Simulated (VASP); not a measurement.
Wanted: the native input for a VASP 6.6.1 run.

```
Task                   : single point
Functional             : r2SCAN
Potentials or basis    : VASP PAW PBE potentials, release 64 (K_sv)
Cutoff                 : 520 eV
k mesh                 : 12 × 12 × 12
Occupations            : gaussian, width 0.15 eV
Spin                   : no spin polarisation
Dipole correction      : no
Further INCAR settings : ALGO = Normal; EDIFF = 1e-07; NBANDS = 10
```

Crystal: K.

```
CELL_PARAMETERS angstrom
4.31044 0.00000 0.00000
0.00000 4.31044 0.00000
0.00000 0.00000 4.09492
ATOMIC_POSITIONS crystal
K 0.00000 0.00000 0.00000
```

This cell differs from its parent crystal: strain +0.000 along x and y, -0.050 along z.

The input as run:

POSCAR

```
K
1.0
    4.3104394900      0.0000000000      0.0000000000
    0.0000000000      4.3104394900      0.0000000000
    0.0000000000      0.0000000000      4.0949175155
K
1
Direct
    0.0000000000      0.0000000000      0.0000000000
```

INCAR.step1

```
  PREC = Accurate
  ENCUT = 520
  ISMEAR = 0
  SIGMA = 0.15
  LREAL = False
  LASPH = True
  NELM = 100
  NBANDS = 10
  GGA = PE
  ALGO = Normal
  EDIFF = 1E-4
  LWAVE = True
  LCHARG = False
```

INCAR.step2

```
  PREC = Accurate
  ENCUT = 520
  EDIFF = 1E-7
  ISMEAR = 0
  SIGMA = 0.15
  LREAL = False
  LASPH = True
  NELM = 100
  ALGO = Normal
  ISIF = 2
  LWAVE = False
  LCHARG = False
  METAGGA = R2SCAN
  LMIXTAU = True
  NBANDS = 10
  ISTART = 1
```

KPOINTS

```
regular mesh
0
Gamma
  12 12 12
```

Potentials or basis: VASP PAW PBE potentials, release 64 (K_sv).

The run is started by

```bash
$ cat potpaw_PBE.64/K_sv/POTCAR > POTCAR
$ cp INCAR.step1 INCAR
$ mpirun -np 1 vasp_std > vasp.out
$ cp INCAR.step2 INCAR
$ mpirun -np 1 vasp_std > vasp.out
```

Results of the run:

The pressure is 0.1 GPa. The band gap on the k mesh is zero (an odd number of electrons rules out a gap without spin polarisation).

Caveat: the cell differs from its parent crystal (strain +0.000 along x and y, -0.050 along z); the PAW data sets were made with another functional, which shifts forces and pressure a little.

Run time: 3.4 min on 1 thread of Intel(R) Xeon(R) 6975P-C (Granite Rapids), on a shared host, peak memory 0.28 GiB.
